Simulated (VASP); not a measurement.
Crystal: AlC3.

```xyz
4
Lattice="0.0000 2.5450 2.5450 2.5450 0.0000 2.5450 2.5450 2.5450 0.0000" Properties=species:S:1:pos:R:3 pbc="T T T"
Al    0.0000    0.0000    0.0000
C     2.5450    2.5450    2.5450
C     1.2725    1.2725    1.2725
C     3.8175    3.8175    3.8175
```

* Program: VASP 6.6.1
* Task: relaxation of cell and atoms
* Functional: PBE
* Potentials or basis: VASP PAW PBE potentials, release 64 (Al, C)
* Cutoff: 600 eV
* k mesh: 9 × 9 × 9
* Occupations: fermi-dirac, width 0.05 eV
* Spin: no spin polarisation

At the start: pressure 9.5 GPa; volume 8.24 Å³/atom.

Task: How do energy, volume and symmetry change on relaxing?

Result: Over 3 steps the energy falls by 12.9 meV/atom and the volume is 8.70 Å³/atom (+5.5 %); space group Fm-3m (No. 225, to 0.1 Å) before and after.

The path:
```tsv
step	energy change (eV)	largest force (eV/Å)	pressure (GPa)	volume (Å³)
1	0.0000	0.0000	9.53	32.97
2	-0.0470	0.0000	-2.53	35.36
3	-0.0516	0.0000	0.01	34.78
```

Final structure:
```xyz
4
Lattice="0.0000 2.5908 2.5908 2.5908 0.0000 2.5908 2.5908 2.5908 0.0000" Properties=species:S:1:pos:R:3 pbc="T T T"
Al    0.0000    0.0000    0.0000
C     2.5908    2.5908    2.5908
C     1.2954    1.2954    1.2954
C     3.8862    3.8862    3.8862
```

Caveat: an odd number of electrons without spin polarisation forces a metal; a magnetic or distorted state may lie lower.

Cost: the PBE cell relaxation behind this (4 atoms in its input) took 40 s on one MPI rank of Intel Xeon Platinum 8259CL (Skylake/Cascade Lake). Command: `mpirun -np 1 vasp_std > vasp.out`. The host was shared with other jobs.
